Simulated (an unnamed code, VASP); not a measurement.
# Be2Br in VASP and in the unnamed code

```
Be Br
1.0
     5.31722    0.00000    0.00000
     0.00000    6.05391    0.00000
     0.00000    0.00000    3.30254
Be Br
4 2
Direct
  0.14886 0.39454 0.00000
  0.85114 0.60546 0.00000
  0.64886 0.10546 0.50000
  0.35114 0.89454 0.50000
  0.00000 0.00000 0.00000
  0.50000 0.50000 0.50000
```

Alike in both runs: task relaxation of cell and atoms; functional PBE; k mesh 8 × 6 × 12; occupations gaussian, width 0.1 eV; no spin polarisation.

|  | VASP | unnamed code |
| --- | --- | --- |
| version | VASP 6.6.1 | unnamed code |
| potentials or method | VASP PAW PBE potentials, release 64 (Be, Br) | scalar-relativistic, plane waves, PAW |
| plane-wave cutoff (eV) | 600 | 420 |
| valence electrons in the cell | 22 | 22 |

```csv
,VASP,unnamed code,unnamed code less VASP
"gap on the k mesh at the Fermi level, each at its own relaxed structure (eV)",none,none,-
relaxed volume (Å³/atom),17.74,17.74,+0.001
relaxed length of the cell vector where the two differ most in proportion (Å),5.328,5.335,+0.0064
```

A gap of «none» marks a metal or a gap that the smearing closes.

Cost of the runs:

- unnamed code: 31 s of wall time on 1 thread of an Intel Xeon 6975P-C (Granite Rapids), started by `dft run input.yaml --threads 1 --pin off --max-ram 2560MiB --backend cpu --events-out ev --progress --plain --runs-dir out`.

Each run was timed once on a shared host, so it is rough. The unnamed code's time covers its whole relaxation, of 4 steps. The unnamed code was a development build. These times show the scale of the cost.
